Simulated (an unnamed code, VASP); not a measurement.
# One calculation of SnO2, two programs

```
Sn O
1.0
     3.06210    0.00000    0.00000
    -1.53105    2.65186    0.00000
     0.00000    0.00000   28.88642
Sn O
1 2
Direct
  0.33333 0.66667 0.31157
  0.66667 0.33333 0.35337
  0.66667 0.33333 0.26976
```

Alike in both runs: task single point; functional PBE; k mesh 12 × 12 × 1; occupations fermi-dirac, width 0.02 eV; no spin polarisation.

```csv
,VASP,unnamed code
version,VASP 6.6.1,unnamed code
potentials or method,"VASP PAW PBE potentials, release 64 (Sn_d, O)","plane waves, PAW"
plane-wave cutoff (eV),520,420
valence electrons in the cell,26,26
```

```tsv
	VASP	unnamed code	unnamed code less VASP
rms of the force components (eV/Å)	0.339	0.304	-0.0355
```

Atom by atom the forces differ by 0.036 eV/Å (rms over components).

Cost of the runs:

|  | VASP | unnamed code |
| --- | --- | --- |
| wall time | not given | 13 s |
| run on | 1 core | 1 thread |
| processor | AMD EPYC 9R45 (Zen 5) | AMD EPYC 7R13 (Zen 3) |
| launch command | `mpirun -np 1 vasp_std > vasp.out` | `dft run input.yaml --threads 1 --pin off --max-ram 29491MiB --backend cpu --events-out ev --progress --plain --runs-dir out` |

Each time is that of a single run on a host shared with other jobs, which can slow it. A run may also have computed things that aren't shown. The unnamed code was a development build. These times show the scale of the cost.
